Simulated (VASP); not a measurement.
A run of VASP 6.6.1:

The input INCAR:

```
PREC = Accurate ; ENCUT = 600
EDIFF = 1E-6 ; ISMEAR = -1
SIGMA = 0.0175 ; LREAL = F
LASPH = T ; NELM = 120
ALGO = Normal ; ISIF = 2
LWAVE = F ; LCHARG = F
GGA = RE ; NBANDS = 23
GGA_COMPAT = F
```

The input KPOINTS:

```
regular mesh
0
Gamma
  5 5 5
```

POSCAR

```
Ba2CoH
1.0
    4.0578120000      0.0000000000      0.0000000000
   -2.0289060000      3.5141700000      0.0000000000
    0.0000000000     -2.3427760000      6.8849750000
Co Ba H
1 2 1
Direct
    0.5000000000      0.0000000000      0.5000000000
    0.2400400000      0.4800800000      0.7201200000
    0.7599600000      0.5199200000      0.2798800000
    0.0000000000      0.0000000000      0.0000000000
```

Potentials or basis: VASP PAW PBE potentials, release 64 (Co, Ba_sv, H).

Launch:

```console
$ cat potpaw_PBE.64/Co/POTCAR potpaw_PBE.64/Ba_sv/POTCAR potpaw_PBE.64/H/POTCAR > POTCAR
$ mpirun -np 1 vasp_std > vasp.out
```

Hardware: 1 thread of Intel(R) Xeon(R) Processor (Emerald Rapids) (shared host).

How long does it take, and how much memory?

It took 51 s on 1 thread of Intel(R) Xeon(R) Processor (Emerald Rapids), with other jobs on the host, peak memory 0.27 GiB. Counts: scf iterations 15, k points 19.
